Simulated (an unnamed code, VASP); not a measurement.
# One calculation of SnO2, two programs

```
Sn O
1.0
     4.73800    0.00000    0.00000
     0.00000    4.73800    0.00000
     0.00000    0.00000    3.18650
Sn O
2 4
Direct
  0.00000 0.00000 0.00000
  0.50000 0.50000 0.50000
  0.30710 0.30710 0.00000
  0.19290 0.80710 0.50000
  0.69290 0.69290 0.00000
  0.80710 0.19290 0.50000
```

Alike in both runs: task relaxation of cell and atoms; functional PBE; k mesh 8 × 8 × 12; no spin polarisation.

|  | VASP | unnamed code |
| --- | --- | --- |
| version | VASP 6.6.1 | unnamed code |
| potentials or method | VASP PAW PBE potentials, release 64 (Sn_d, O) | scalar-relativistic, plane waves, PAW |
| plane-wave cutoff (eV) | 600 | 420 |
| occupations | gaussian, width 0.01 eV | fixed |
| valence electrons in the cell | 52 | 52 |

|  | VASP | unnamed code | unnamed code less VASP |
| --- | --- | --- | --- |
| gap on the k mesh at the Fermi level, each at its own relaxed structure (eV) | 0.64 | 0.68 | +0.041 |
| relaxed volume (Å³/atom) | 12.61 | 12.58 | -0.031 |
| relaxed length of the cell vector where the two differ most in proportion (Å) | 3.242 | 3.238 | -0.0040 |

Cost of the runs:

- unnamed code: 12 s of wall time on 8 threads of an Intel Xeon 6975P-C (Granite Rapids), started by `dft run input.yaml --threads 8 --pin off --max-ram 20480MiB --backend cpu --events-out ev --progress --plain --runs-dir out`.

Each time is that of a single run on a shared host, so it is rough. The unnamed code's time covers its whole relaxation, of 10 steps. The unnamed code was a development build.
